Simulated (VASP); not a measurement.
Crystal: In2S.

```xyz
6
Lattice="0.0283 3.8674 0.0111 0.0050 0.0153 5.3953 7.9471 0.0567 0.0073" Properties=species:S:1:pos:R:3 pbc="T T T"
In    2.1795    0.0546    3.4823
In    6.0919    0.0595    3.6097
In    3.8863    1.8842    1.9626
In   -0.1271    1.9642    1.7523
S     3.9909   -0.0472   -0.0784
S    -0.0890    0.0961    0.0878
```

| Item | Value |
| --- | --- |
| Program | VASP 6.6.1 |
| Task | relaxation of cell and atoms |
| Functional | PBE |
| Potentials or basis | VASP PAW PBE potentials, release 64 (In_d, S) |
| Cutoff | 600 eV |
| k mesh | 6 × 4 × 4 |
| Occupations | gaussian, width 0.2 eV |
| Spin | no spin polarisation |

At the start: pressure 1.6 GPa; volume 27.64 Å³/atom.

Question: How do energy, volume and symmetry change on relaxing?

Answer: Over 15 steps the energy falls by 59.8 meV/atom and the volume is 28.22 Å³/atom (+2.1 %); space group P1 (No. 1, to 0.1 Å) before, P2 (No. 3, to 0.1 Å).

The path:
| step | energy change (eV) | largest force (eV/Å) | pressure (GPa) | volume (Å³) |
| --- | --- | --- | --- | --- |
| 1 | 0.0000 | 1.0254 | 1.63 | 165.81 |
| 2 | -0.1866 | 0.7352 | -0.47 | 172.64 |
| 3 | -0.2149 | 0.6149 | -1.43 | 176.89 |
| 4 | -0.3104 | 0.2972 | -0.55 | 172.61 |
| 5 | -0.3289 | 0.2622 | 0.17 | 169.82 |
| 6 | -0.3410 | 0.1830 | 0.05 | 169.96 |
| 7 | -0.3478 | 0.1609 | -0.11 | 170.21 |
| 8 | -0.3535 | 0.1028 | -0.01 | 169.46 |
| 9 | -0.3554 | 0.0634 | 0.11 | 168.65 |
| 10 | -0.3568 | 0.0362 | -0.08 | 169.44 |
| 11 | -0.3568 | 0.0375 | -0.12 | 169.61 |
| 12 | -0.3579 | 0.0294 | -0.02 | 169.25 |
| 13 | -0.3579 | 0.0404 | 0.03 | 169.11 |
| 14 | -0.3584 | 0.0287 | 0.01 | 169.19 |
| 15 | -0.3588 | 0.0226 | -0.03 | 169.33 |

Final structure:
```cif
data_structure
_symmetry_space_group_name_H-M 'P 1'
_symmetry_Int_Tables_number 1
_cell_length_a 3.9715
_cell_length_b 5.4233
_cell_length_c 7.8626
_cell_angle_alpha 89.912
_cell_angle_beta 89.068
_cell_angle_gamma 90.125
_cell_volume 169.33
loop_
_atom_site_label
_atom_site_type_symbol
_atom_site_fract_x
_atom_site_fract_y
_atom_site_fract_z
_atom_site_occupancy
In1 In 0.99975 0.65889 0.24970 1
In2 In 0.00058 0.66159 0.75025 1
In3 In 0.48730 0.33905 0.49980 1
In4 In 0.51373 0.33959 0.99964 1
S1 S 0.98525 0.00014 0.50014 1
S2 S 0.01339 0.00075 0.00047 1
```

Run time: the PBE cell relaxation behind this (6 atoms in its input) took 59 min on one MPI rank of Intel Xeon Platinum 8259CL (Skylake/Cascade Lake). Command: `mpirun -np 1 vasp_std > vasp.out`. The host was shared with other jobs, which can slow a run.
